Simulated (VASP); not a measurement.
# NdHf (P-6m2) in VASP: further runs

NdHf is run at these levels: PBEsol, RPBE, revPBE; tasks: single point.

Everything below comes from runs of VASP 6.6.1. Logs are shortened: lines on timing, memory, paths and dates and some standing lists are left out, and cuts for length are marked.

**1. The cell of the first run**

The structure is hexagonal, space group P-6m2 (No. 187). The conventional cell has a = 3.383 Å, b = 3.383 Å, c = 5.592 Å, α = 90.00°, β = 90.00°, γ = 120.00°. Hf (site symmetry -6m2) has 6 Hf at 3.38 Å and 6 Nd at 3.41 Å within 4.4 Å. Nd (site symmetry -6m2) has 6 Nd at 3.38 Å and 6 Hf at 3.41 Å within 4.4 Å.

**2. Single point, PBEsol, collinear spin, ferromagnetic start**

The input, INCAR:

```
SYSTEM = NdHf
PREC = Accurate ; ENCUT = 600
EDIFF = 1E-6 ; ISMEAR = -1
SIGMA = 0.05 ; LREAL = .False.
LASPH = .True. ; NELM = 200
ALGO = Normal ; ISIF = 2
LWAVE = .False. ; LCHARG = .False.
ISPIN = 2 ; MAGMOM = 0 3
LORBIT = 11 ; LMAXMIX = 6
GGA = PS ; NBANDS = 23
GGA_COMPAT = .False.
```

The input, KPOINTS:

```
regular mesh
0
Gamma
  5 5 3
  0 0 0
```

The input, POSCAR:

```
NdHf
1.0
    3.3826779300      0.0000000000      0.0000000000
   -1.6913389650      2.9294850202      0.0000000000
    0.0000000000      0.0000000000      5.5923230000
Hf Nd
1 1
Direct
    0.0000000000      0.0000000000      0.5000000000
    0.6666666667      0.3333333333      0.0000000000
```

Potentials or basis: VASP PAW PBE potentials, release 64 (Hf_pv, Nd).

Run with:

```bash
cat potpaw_PBE.64/Hf_pv/POTCAR potpaw_PBE.64/Nd/POTCAR > POTCAR
mpirun -np 1 vasp_std > vasp.out
```

OUTCAR:

```text
SYSTEM = NdHf
   PREC = Accurate
   ENCUT = 600
   EDIFF = 1E-6
   ISMEAR = -1
   LREAL = .False.
   LASPH = .True.
   NELM = 200
   ISIF = 2
   ISPIN = 2
   LORBIT = 11
   GGA = PS

 ion  position               nearest neighbor table
   1  0.000  0.000  0.500-   2 3.41   2 3.41   2 3.41   2 3.41   2 3.41   2 3.41
   2  0.667  0.333  0.000-   1 3.41   1 3.41   1 3.41   1 3.41   1 3.41   1 3.41

  LATTYP: Found a hexagonal cell.
 ALAT       =     3.3826779300
 C/A-ratio  =     1.6532236044

  Lattice vectors:

 A1 = (   3.3826779300,   0.0000000000,   0.0000000000)
 A2 = (  -1.6913389650,   2.9294850202,   0.0000000000)
 A3 = (   0.0000000000,   0.0000000000,   5.5923230000)

Analysis of symmetry for initial positions (statically):
=====================================================================
 Subroutine PRICEL returns:
 Original cell was already a primitive cell.

 Routine SETGRP: Setting up the symmetry group for a
 hexagonal supercell.

 Subroutine GETGRP returns: Found 12 space group operations
 (whereof 12 operations were pure point group operations)
 out of a pool of 24 trial point group operations.

The static configuration has the point symmetry D_3h.

Analysis of symmetry for dynamics (positions and initial velocities):
=====================================================================
 Subroutine PRICEL returns:
 Original cell was already a primitive cell.

 Routine SETGRP: Setting up the symmetry group for a
 hexagonal supercell.

 Subroutine GETGRP returns: Found 12 space group operations
 (whereof 12 operations were pure point group operations)
 out of a pool of 24 trial point group operations.

The dynamic configuration has the point symmetry D_3h.

Analysis of structural, dynamic, and magnetic symmetry:
=====================================================================
 Subroutine PRICEL returns:
 Original cell was already a primitive cell.

 Routine SETGRP: Setting up the symmetry group for a
 hexagonal supercell.

 Subroutine GETGRP returns: Found 12 space group operations
 (whereof 12 operations were pure point group operations)
 out of a pool of 24 trial point group operations.
[... 101 lines left out ...]
   ISMEAR =    -1;   SIGMA  =   0.05  broadening in eV -4-tet -1-fermi 0-gaus
   EFERMI_NEDOS =   21; number of points for ismear=-14 and -15
   IALGO  =     38    algorithm
   IMIX   =      4    mixing-type and parameters
     AMIX     =   0.40;   BMIX     =  1.00
     AMIX_MAG =   1.60;   BMIX_MAG =  1.00
  volume/ion in A,a.u.               =      27.71       186.99
  Fermi-wavevector in a.u.,A,eV,Ry     =   1.238598  2.340612 20.873052  1.534126
  Thomas-Fermi vector in A             =   2.373117
   LORBIT       =     11    0 simple, 1 ext, 2 COOP (PROOUT), +10 PAW based schemes
   GGA     = PS    functional components
   LHFCALC =     F    Hartree Fock is set to
   AEXX    =    0.0000 exact exchange contribution
   IVDW    =     0    specifies the selected vdW correction
   LEPSILON=     F    determine dielectric tensor
   LRPA    =     F    only Hartree local field effects (RPA)
 spin polarized calculation
  energy-cutoff  :      600.00
  volume of cell :       55.42
 maximum number of plane-waves:      1870
 NGX is ok and might be reduce to    28

 number of electron      24.0000002 magnetization       3.7299984

 Free energy of the ion-electron system (eV)
  ---------------------------------------------------
  ext. energy  EPLUGINS =         0.00000000
  ---------------------------------------------------
  free energy    TOTEN  =       -16.82123590 eV

  energy without entropy =      -16.74128489  energy(sigma->0) =      -16.78126040

 E-fermi :   4.5344     XC(G=0): -10.7348

 val. band max:        4.5246565712   @ k =   0.2000   0.0000   0.0000
 cond. band min:       4.5384709730   @ k =   0.0000   0.0000   0.3333
 fundamental gap:      0.0138144018
 Fermi energy:         4.5344149465

 spin component 1

 k-point     1 :       0.0000    0.0000    0.0000
  band No.  band energies     occupation
      1     -32.5611      1.00000
      2     -26.2960      1.00000
      3     -26.0270      1.00000
      4     -26.0270      1.00000
      5     -13.7581      1.00000
      6     -12.9403      1.00000
[... 249 lines left out ...]
     22       8.2825      0.00000
     23       9.5599      0.00000
 Fermi energy:         4.5344149465

 spin component 2

 k-point     1 :       0.0000    0.0000    0.0000
  band No.  band energies     occupation
      1     -30.9908      1.00000
      2     -26.3099      1.00000
      3     -26.0575      1.00000
      4     -26.0575      1.00000
      5     -12.5889      1.00000
      6     -11.6493      1.00000
[... 249 lines left out ...]
     22       8.8535      0.00000
     23       9.7102      0.00000

------------------------ aborting loop because EDIFF is reached ----------------------------------------

  FORCE on cell =-STRESS in cart. coord.  units (eV):
  Direction    XX          YY          ZZ          XY          YZ          ZX
  --------------------------------------------------------------------------------------
  -------------------------------------------------------------------------------------
  Total       -2.5056308     -2.5056308     -2.2735845     -0.0000000      0.0000000      0.0000000
  in kB      -72.4408408    -72.4408408    -65.7321007     -0.0000000      0.0000000      0.0000000
  external PRESSURE =     -70.2045941 kB  Pullay stress =       0.0000000 kB

 VOLUME and BASIS-vectors are now :
 -----------------------------------------------------------------------------
  energy-cutoff  :      600.00
  volume of cell :       55.42
      direct lattice vectors                 reciprocal lattice vectors
     3.382677930  0.000000000  0.000000000     0.295623769  0.170678463  0.000000000
    -1.691338965  2.929485020  0.000000000     0.000000000  0.341356926  0.000000000
     0.000000000  0.000000000  5.592323000     0.000000000  0.000000000  0.178816567

 POSITION                                       TOTAL-FORCE (eV/Angst)
 -----------------------------------------------------------------------------------
      0.00000      0.00000      2.79616         0.000000     -0.000000      0.000000
      1.69134      0.97650      0.00000        -0.000000      0.000000      0.000000
 -----------------------------------------------------------------------------------
    total drift:                               -0.000000      0.000000      0.000000

  FREE ENERGIE OF THE ION-ELECTRON SYSTEM (eV)
  ---------------------------------------------------
  free  energy   TOTEN  =       -16.8212359040 eV

  energy  without entropy=      -16.7412848883  energy(sigma->0) =      -16.78126040

 total charge

# of ion       s       p       d       f       tot
--------------------------------------------------
    1        0.389   6.256   1.424   0.000   8.068
    2        2.018   5.314   0.646   3.222  11.200
--------------------------------------------------
tot          2.406  11.569   2.070   3.222  19.268

 magnetization (x)

# of ion       s       p       d       f       tot
--------------------------------------------------
    1       -0.004   0.020  -0.046   0.000  -0.030
    2        0.000  -0.094   0.171   3.124   3.201
--------------------------------------------------
tot         -0.004  -0.074   0.125   3.124   3.171
```

OSZICAR:

```text
N       E                     dE             d eps       ncg     rms          rms(c)
DAV:   1     0.145129406178E+03    0.14513E+03   -0.11588E+04  1271   0.269E+03
DAV:   2    -0.249814273499E+01   -0.14763E+03   -0.13751E+03  1517   0.381E+02
[... 18 lines left out ...]
DAV:  21    -0.168212268279E+02    0.19419E-04   -0.10181E-03  1588   0.412E-01    0.519E-02
DAV:  22    -0.168212372110E+02   -0.10383E-04   -0.76063E-05  1515   0.102E-01    0.927E-02
DAV:  23    -0.168212370051E+02    0.20589E-06   -0.57011E-05  1610   0.804E-02    0.501E-02
DAV:  24    -0.168212375840E+02   -0.57890E-06   -0.16854E-05  1333   0.494E-02    0.324E-02
DAV:  25    -0.168212362739E+02    0.13100E-05   -0.30868E-06   718   0.240E-02    0.549E-03
DAV:  26    -0.168212359040E+02    0.36991E-06   -0.49211E-07   594   0.137E-02
   1 F= -.16821236E+02 E0= -.16781260E+02  d E =-.799510E-01  mag=     3.7302
```

stdout:

```text
POSCAR found type information on POSCAR HfNd
 POSCAR found :  2 types and       2 ions
 scaLAPACK will be used
 -----------------------------------------------------------------------------
|                                                                             |
|                                                                             |
|     You enforced a specific xc type in the INCAR file but a different       |
|     I HOPE YOU KNOW WHAT YOU ARE DOING!                                     |
|                                                                             |
 -----------------------------------------------------------------------------

 LDA part: xc-table for (Slater+PW92), standard interpolation
 POSCAR, INCAR and KPOINTS ok, starting setup
 FFT: planning ... GRIDC
 FFT: planning ... GRID_SOFT
 FFT: planning ... GRID
 WAVECAR not read
 entering main loop
```

Run time: 82 s. Hardware: 1 thread of Intel Xeon 8259CL, shared host; peak memory 0.24 GiB.

What came out:

```yaml
Free_energy: -16.8212 eV
Pressure: -7.0 GPa
Net_moment: 3.73 μB per cell
Site_moments: Hf -0.03; Nd +3.20 μB
Valence_electrons_inside_the_program's_atomic_spheres: Hf 8.07; Nd 11.20
```

Levels at points of the mesh, in eV from the Fermi level:
Spin up:
```
           k point  band 11  band 12  band 13  band 14  band 15  band 16  band 17  band 18
(0.00, 0.00, 0.00)    -0.06    -0.06     0.12     0.12     0.16     0.22     1.43     1.57
```
Spin down:
| k point | band 6 | band 7 | band 8 | band 9 | band 10 | band 11 | band 12 | band 13 | band 14 | band 15 |
| --- | --- | --- | --- | --- | --- | --- | --- | --- | --- | --- |
| (0.00, 0.00, 0.00) | -16.18 | -16.18 | -5.39 | -1.71 | 1.44 | 1.44 | 1.44 | 1.60 | 1.88 | 1.88 |

Caveat: the k points lie up to 0.43 Å⁻¹ apart; the magnetic or orbital state may not be the lowest; the PAW data sets were made with another functional, which shifts forces and pressure a little; spin-orbit coupling is left out, which moves the levels of the heavy elements; semilocal functionals describe open f shells poorly, which spoils levels, moments and volumes.

(Part 1 of 2 ends here.)
